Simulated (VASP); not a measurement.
# PaBr3 (Fm-3m) in VASP: single point with PBE

Aim: the single point of PaBr3 with PBE.

All numbers are computed with VASP 6.6.1; they aren't measurements. Logs are shortened: lines on timing, memory, paths and dates and some standing lists are left out, and cuts for length are marked.

## (1) The cell of the first run

It takes space group Fm-3m (No. 225, cubic). The conventional cell has a = 7.497 Å, b = 7.497 Å, c = 7.497 Å, α = 90.00°, β = 90.00°, γ = 90.00°. Within 4.3 Å of Pa (site symmetry m-3m) lie 14 Br at 3.25 to 3.75 Å. Br (site symmetry m-3m) has 8 Br at 3.25 Å and 6 Pa at 3.75 Å within 4.3 Å. Within 4.3 Å of Br (site symmetry -43m) lie 4 Pa at 3.25 Å and 10 Br at 3.25 to 3.75 Å.

## (2) Single point, PBE, collinear spin

File INCAR:

```
PREC = Accurate
ENCUT = 520
EDIFF = 1E-7
ISMEAR = 0
SIGMA = 0.05
LREAL = F
LASPH = T
NELM = 150
ALGO = Normal
ISIF = 2
LWAVE = F
LCHARG = F
ISPIN = 2
MAGMOM = 2 0 0 0
LORBIT = 11
LMAXMIX = 6
GGA = PE
NBANDS = 29
```

File KPOINTS:

```
Automatic mesh
0
Gamma
  8 8 8
```

File POSCAR:

```
PaBr3
1.0
    0.0000000000      3.7487384754      3.7487384754
    3.7487384754      0.0000000000      3.7487384754
    3.7487384754      3.7487384754      0.0000000000
Pa Br
1 3
Direct
    0.0000000000      0.0000000000      0.0000000000
    0.5000000000      0.5000000000      0.5000000000
    0.2500000000      0.2500000000      0.2500000000
    0.7500000000      0.7500000000      0.7500000000
```

Potentials or basis: VASP PAW PBE potentials, release 64 (Pa, Br).

Run with:

```bash
$ cat potpaw_PBE.64/Pa/POTCAR potpaw_PBE.64/Br/POTCAR > POTCAR
$ mpirun -np 1 vasp_std > vasp.out
```

OUTCAR:

```text
PREC = Accurate
   ENCUT = 520
   EDIFF = 1E-7
   ISMEAR = 0
   LREAL = F
   LASPH = T
   NELM = 150
   ISIF = 2
   ISPIN = 2
   LORBIT = 11
   GGA = PE

 ion  position               nearest neighbor table
   1  0.000  0.000  0.000-
   2  0.500  0.500  0.500-
   3  0.250  0.250  0.250-
   4  0.750  0.750  0.750-

  LATTYP: Found a face centered cubic cell.
 ALAT       =     7.4974769508

  Lattice vectors:

 A1 = (   0.0000000000,   3.7487384754,   3.7487384754)
 A2 = (   3.7487384754,   0.0000000000,   3.7487384754)
 A3 = (   3.7487384754,   3.7487384754,   0.0000000000)

Analysis of symmetry for initial positions (statically):
=====================================================================
 Subroutine PRICEL returns:
 Original cell was already a primitive cell.

 Routine SETGRP: Setting up the symmetry group for a
 face centered cubic supercell.

 Subroutine GETGRP returns: Found 48 space group operations
 (whereof 48 operations were pure point group operations)
 out of a pool of 48 trial point group operations.

The static configuration has the point symmetry O_h .

Analysis of symmetry for dynamics (positions and initial velocities):
=====================================================================
 Subroutine PRICEL returns:
 Original cell was already a primitive cell.

 Routine SETGRP: Setting up the symmetry group for a
 face centered cubic supercell.

 Subroutine GETGRP returns: Found 48 space group operations
 (whereof 48 operations were pure point group operations)
 out of a pool of 48 trial point group operations.

The dynamic configuration has the point symmetry O_h .

Analysis of structural, dynamic, and magnetic symmetry:
=====================================================================
 Subroutine PRICEL returns:
 Original cell was already a primitive cell.

 Routine SETGRP: Setting up the symmetry group for a
 face centered cubic supercell.

 Subroutine GETGRP returns: Found 48 space group operations
 (whereof 48 operations were pure point group operations)
 out of a pool of 48 trial point group operations.

The overall configuration has the point symmetry O_h .

 Subroutine INISYM returns: Found 48 space group operations
 (whereof 48 operations are pure point group operations),
 and found     1 'primitive' translations

----------------------------------------------------------------------------------------

                                     Primitive cell

  volume of cell :     105.3623

  direct lattice vectors                    reciprocal lattice vectors
     0.000000000  3.748738475  3.748738475    -0.133378203  0.133378203  0.133378203
     3.748738475  0.000000000  3.748738475     0.133378203 -0.133378203  0.133378203
     3.748738475  3.748738475  0.000000000     0.133378203  0.133378203 -0.133378203

  length of vectors
     5.301516794  5.301516794  5.301516794     0.231017824  0.231017824  0.231017824

  position of ions in fractional coordinates (direct lattice)
     0.000000000  0.000000000  0.000000000
     0.500000000  0.500000000  0.500000000
     0.250000000  0.250000000  0.250000000
     0.750000000  0.750000000  0.750000000

  ion indices of the primitive-cell ions
   primitive index   ion index
                 1           1
                 2           2
                 3           3
                 4           4

----------------------------------------------------------------------------------------

 KPOINTS: Automatic mesh

Automatic generation of k-mesh.
 Grid dimensions read from file:
 generate k-points for:    8    8    8

 Generating k-lattice:

  Cartesian coordinates                     Fractional coordinates (reciprocal lattice)
    -0.016672275  0.016672275  0.016672275     0.125000000  0.000000000  0.000000000
     0.016672275 -0.016672275  0.016672275     0.000000000  0.125000000  0.000000000
     0.016672275  0.016672275 -0.016672275     0.000000000  0.000000000  0.125000000

  Length of vectors
     0.028877228  0.028877228  0.028877228

  Shift w.r.t. Gamma in fractional coordinates (k-lattice)
     0.000000000  0.000000000  0.000000000

 Subroutine IBZKPT returns following result:
 ===========================================

 Found     29 irreducible k-points:

 Following reciprocal coordinates:
            Coordinates               Weight
  0.000000  0.000000  0.000000      1.000000
  0.125000  0.000000  0.000000      8.000000
  0.250000  0.000000  0.000000      8.000000
  0.375000  0.000000  0.000000      8.000000
  0.500000  0.000000  0.000000      4.000000
  0.125000  0.125000  0.000000      6.000000
[... 16 lines left out ...]
  0.500000  0.250000  0.125000     48.000000
 -0.375000  0.250000  0.125000     24.000000
 [... further k-points ...]
   k-points           NKPTS =     29   k-points in BZ     NKDIM =     29   number of bands    NBANDS=     29
   number of dos      NEDOS =    301   number of ions     NIONS =      4
   total plane-waves  NPLWV =  64000
   dimension x,y,z NGX =    40 NGY =   40 NGZ =   40
   dimension x,y,z NGXF=    80 NGYF=   80 NGZF=   80
   ions per type =               1   3
   NGX,Y,Z   is equivalent  to a cutoff of  12.54, 12.54, 12.54 a.u.
   NGXF,Y,Z  is equivalent  to a cutoff of  25.09, 25.09, 25.09 a.u.
 SYSTEM =  unknown system
   PREC   = accura    normal or accurate (medium, high low for compatibility)
   ISTART =      0    job   : 0-new  1-cont  2-samecut
   ICHARG =      2    charge: 1-file 2-atom 10-const
   ISPIN  =      2    spin polarized calculation?
   LNONCOLLINEAR =      F non collinear calculations
   LSORBIT =      F    spin-orbit coupling
   LASPH  =      T    aspherical Exc in radial PAW
   ENCUT  =  520.0 eV  38.22 Ry    6.18 a.u.   9.86  9.86  9.86*2*pi/ulx,y,z
   NELM   =    150;   NELMIN=  2; NELMDL= -5     # of ELM steps
   EDIFF  = 0.1E-06   stopping-criterion for ELM
   LREAL  =      F    real-space projection
   EDIFFG = 0.1E-05   stopping-criterion for IOM
   NSW    =      0    number of steps for IOM
   IBRION =     -1    ionic relax: 0-MD 1-quasi-New 2-CG
   NFREE  =      0    steps in history (QN), initial steepest desc. (CG)
   ISIF   =      2    stress and relaxation
   ISYM   =      2    0-nonsym 1-usesym 2-fastsym
   POTIM  = 0.5000    time-step for ionic-motion
   TEBEG  =    0.0;   TEEND  =   0.0 temperature during run
   PSTRESS=    0.0 pullay stress
   NELECT =      34.0000    total number of electrons
   NUPDOWN=      -1.0000    fix difference up-down
   EMIN   =  10.00;   EMAX   =-10.00  energy-range for DOS
[... 5 lines left out ...]
     AMIX     =   0.40;   BMIX     =  1.00
     AMIX_MAG =   1.60;   BMIX_MAG =  1.00
  volume/ion in A,a.u.               =      26.34       177.76
  Fermi-wavevector in a.u.,A,eV,Ry     =   1.122895  2.121965 17.155507  1.260894
  Thomas-Fermi vector in A             =   2.259558
   LORBIT       =     11    0 simple, 1 ext, 2 COOP (PROOUT), +10 PAW based schemes
   GGA     = PE    functional components
   LHFCALC =     F    Hartree Fock is set to
   AEXX    =    0.0000 exact exchange contribution
   IVDW    =     0    specifies the selected vdW correction
   LEPSILON=     F    determine dielectric tensor
   LRPA    =     F    only Hartree local field effects (RPA)
 spin polarized calculation
 Gauss-broadening in eV      SIGMA  =   0.05
  energy-cutoff  :      520.00
  volume of cell :      105.36
 maximum number of plane-waves:      2874
   NGX = 19   NGY = 19   NGZ = 19

 number of electron      34.0000005 magnetization       1.9999950

 Free energy of the ion-electron system (eV)
  ---------------------------------------------------
  ext. energy  EPLUGINS =         0.00000000
  ---------------------------------------------------
  free energy    TOTEN  =       -17.64587459 eV

  energy without entropy =      -17.62434026  energy(sigma->0) =      -17.63510743

 E-fermi :   6.9396     XC(G=0):  -9.9083

 val. band max:        6.9381147469   @ k =   0.2500   0.1250   0.0000
 cond. band min:       6.9408268143   @ k =  -0.3750   0.5000   0.1250
 fundamental gap:      0.0027120673
 Fermi energy:         6.9396144400

 spin component 1

 k-point     1 :       0.0000    0.0000    0.0000
  band No.  band energies     occupation
      1     -36.1340      1.00000
      2     -12.7553      1.00000
      3     -12.7553      1.00000
      4     -12.7553      1.00000
      5     -10.4703      1.00000
      6      -9.3440      1.00000
[... 21 lines left out ...]
     28      10.5090      0.00000
     29      10.5090      0.00000
[... 705 lines left out ...]
 k-point    24 :      -0.3750    0.2500    0.1250
  band No.  band energies     occupation
      1     -36.1331      1.00000
      2     -12.9348      1.00000
      3     -12.8302      1.00000
      4     -12.7746      1.00000
      5      -9.6400      1.00000
      6      -9.5441      1.00000
[... 21 lines left out ...]
     28       9.3937      0.00000
     29       9.9639      0.00000

 [... further k-points ...]

 spin component 2

 k-point     1 :       0.0000    0.0000    0.0000
  band No.  band energies     occupation
      1     -35.0686      1.00000
      2     -11.9676      1.00000
      3     -11.9675      1.00000
      4     -11.9675      1.00000
      5     -10.4809      1.00000
      6      -9.3724      1.00000
[... 21 lines left out ...]
     28      11.0275      0.00000
     29      11.0275      0.00000
[... 705 lines left out ...]
 k-point    24 :      -0.3750    0.2500    0.1250
  band No.  band energies     occupation
      1     -35.0675      1.00000
      2     -12.2153      1.00000
      3     -12.0710      1.00000
      4     -11.9897      1.00000
      5      -9.6316      1.00000
      6      -9.4962      1.00000
[... 21 lines left out ...]
     28       9.8856      0.00000
     29      10.4591      0.00000

 [... further k-points ...]

------------------------ aborting loop because EDIFF is reached ----------------------------------------

  FORCE on cell =-STRESS in cart. coord.  units (eV):
  Direction    XX          YY          ZZ          XY          YZ          ZX
  --------------------------------------------------------------------------------------
  -------------------------------------------------------------------------------------
  Total       -0.1719062     -0.1719062     -0.1719062      0.0000000     -0.0000000      0.0000000
  in kB       -2.6140675     -2.6140675     -2.6140675      0.0000000     -0.0000000      0.0000000
  external PRESSURE =      -2.6140675 kB  Pullay stress =       0.0000000 kB

 VOLUME and BASIS-vectors are now :
 -----------------------------------------------------------------------------
  energy-cutoff  :      520.00
  volume of cell :      105.36
      direct lattice vectors                 reciprocal lattice vectors
     0.000000000  3.748738475  3.748738475    -0.133378203  0.133378203  0.133378203
     3.748738475  0.000000000  3.748738475     0.133378203 -0.133378203  0.133378203
     3.748738475  3.748738475  0.000000000     0.133378203  0.133378203 -0.133378203

 POSITION                                       TOTAL-FORCE (eV/Angst)
 -----------------------------------------------------------------------------------
      0.00000      0.00000      0.00000        -0.000000      0.000000     -0.000000
      3.74874      3.74874      3.74874        -0.000000      0.000000     -0.000000
      1.87437      1.87437      1.87437        -0.000000     -0.000000     -0.000000
      5.62311      5.62311      5.62311         0.000000      0.000000      0.000000
 -----------------------------------------------------------------------------------
    total drift:                               -0.000000      0.000000      0.000000

  FREE ENERGIE OF THE ION-ELECTRON SYSTEM (eV)
  ---------------------------------------------------
  free  energy   TOTEN  =       -17.6458745943 eV

  energy  without entropy=      -17.6243402630  energy(sigma->0) =      -17.63510743

 total charge

# of ion       s       p       d       f       tot
--------------------------------------------------
    1        2.069   5.763   0.463   1.944  10.239
    2        1.622   3.249   0.017   0.000   4.889
    3        1.617   3.239   0.029   0.000   4.884
    4        1.617   3.239   0.029   0.000   4.884
--------------------------------------------------
tot          6.924  15.490   0.537   1.944  24.896

 magnetization (x)

# of ion       s       p       d       f       tot
--------------------------------------------------
    1        0.020   0.024   0.070   1.778   1.891
    2       -0.001  -0.029   0.001   0.000  -0.029
    3       -0.002  -0.031   0.006   0.000  -0.027
    4       -0.002  -0.031   0.006   0.000  -0.027
--------------------------------------------------
tot          0.015  -0.067   0.083   1.778   1.809
```

Wall time 2.8 min (1 thread of Intel Xeon Platinum 8488C (Sapphire Rapids), shared host); peak memory 0.39 GiB.

Results:

| Item | Value |
| --- | --- |
| Free energy | -17.6459 eV |
| Pressure | -0.3 GPa |
| Band gap on the k mesh | zero (filled and empty bands overlap) |
| Net moment | 2.00 μB per cell |
| Site moments | Pa +1.89; Br -0.03 μB |
| Valence electrons inside the program's atomic spheres | Pa 10.24; Br 4.89, 4.88 (each value once) |

Caveat: spin-orbit coupling is left out, which moves the levels of the heavy elements.
